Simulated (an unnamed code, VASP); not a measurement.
## Two plane-wave programs on TaMoW

INCAR

```
PREC     = Accurate       # precision mode
ENCUT    = 500            # plane-wave cutoff, eV
EDIFF    = 1E-6           # SCF threshold, eV
ISMEAR   = 0              # smearing method
SIGMA    = 0.05           # smearing width, eV
LREAL    = False          # projectors in reciprocal space
LASPH    = True           # aspherical terms in the spheres
NELM     = 120            # most SCF steps
ALGO     = Normal         # electronic algorithm
ISIF     = 2              # what is computed and relaxed
LWAVE    = False          # write WAVECAR
LCHARG   = False          # write CHGCAR
NBANDS   = 26             # bands
GGA_COMPAT= False
```

KPOINTS

```
Automatic mesh
0
Gamma
  14 14 14
```

The input POSCAR:

```
TaMoW
1.0
    1.5174745054      2.1655066174      0.0000000000
    1.5174745054     -2.1655066174      0.0000000000
   -1.5174745054      0.0000000000     -6.3910784017
Ta Mo W
1 1 1
Direct
    0.6663079400      0.6663079400      0.3326158800
    0.9975992700      0.9975992700      0.9951985400
    0.3360937800      0.3360937800      0.6721875600
```

Input for the unnamed code:

```yaml
crystal:
  lattice:
    - [1.5174745054, 2.1655066174, 0.0]
    - [1.5174745054, -2.1655066174, 0.0]
    - [-1.5174745054, 0.0, -6.3910784017]
  atoms:
    - { symbol: Ta, position: [0.66630794, 0.66630794, 0.33261588] }
    - { symbol: Mo, position: [0.99759927, 0.99759927, 0.99519854] }
    - { symbol: W, position: [0.33609378, 0.33609378, 0.67218756] }
basis:
  ecutwfc: 420
  fft_grid_basis: typed
kpoints:
  mp_grid: { grid: [14, 14, 14] }
hamiltonian:
  xc: lda
  pseudopotentials: { kind: paw }
scf:
  occupations: { method: gaussian, width: 0.05 }
output:
  forces: true
  stress: true
  eigenvalues: true
  bader: true
  write_density: true
  volumetric_format: npy
  elf: true
```

Alike in both runs: task single point; functional LDA; k mesh 14 × 14 × 14; occupations gaussian, width 0.05 eV; no spin polarisation.

|  | VASP | unnamed code |
| --- | --- | --- |
| version | VASP 6.6.1 | unnamed code |
| potentials or method | VASP PAW LDA potentials, release 64 (Ta_pv, Mo_sv, W_sv), cutoff 500 eV | scalar-relativistic, plane waves, PAW |
| valence electrons in the cell | 39 | 41 |

```tsv
	VASP	unnamed code	unnamed code less VASP
gap on the k mesh at the Fermi level (eV)	none	none	-
rms of the force components (eV/Å)	0.197	0.179	-0.0179
```

LDA's correlation is that of Perdew and Zunger in VASP and of Perdew and Wang (1992) in the unnamed code. Atom by atom the forces differ by 0.019 eV/Å (rms over components). A gap of «none» marks a metal or a gap that the smearing closes. VASP's potentials hold 39 valence electrons a cell and the unnamed code's 41, so a difference there can come from the potentials and not from the codes.

Neither program's run includes spin-orbit coupling.

Time and hardware:

- unnamed code: 143 s of wall time on 1 thread of an Arm Neoverse N1, started by `dft run input.yaml --threads 1 --pin off --max-ram 2560MiB --backend cpu --events-out ev --progress --plain --runs-dir out`.

Each time is that of a single run on a shared host, so it is rough. A time includes anything else that the run computed. The unnamed code was a development build. These times show the scale of the cost.
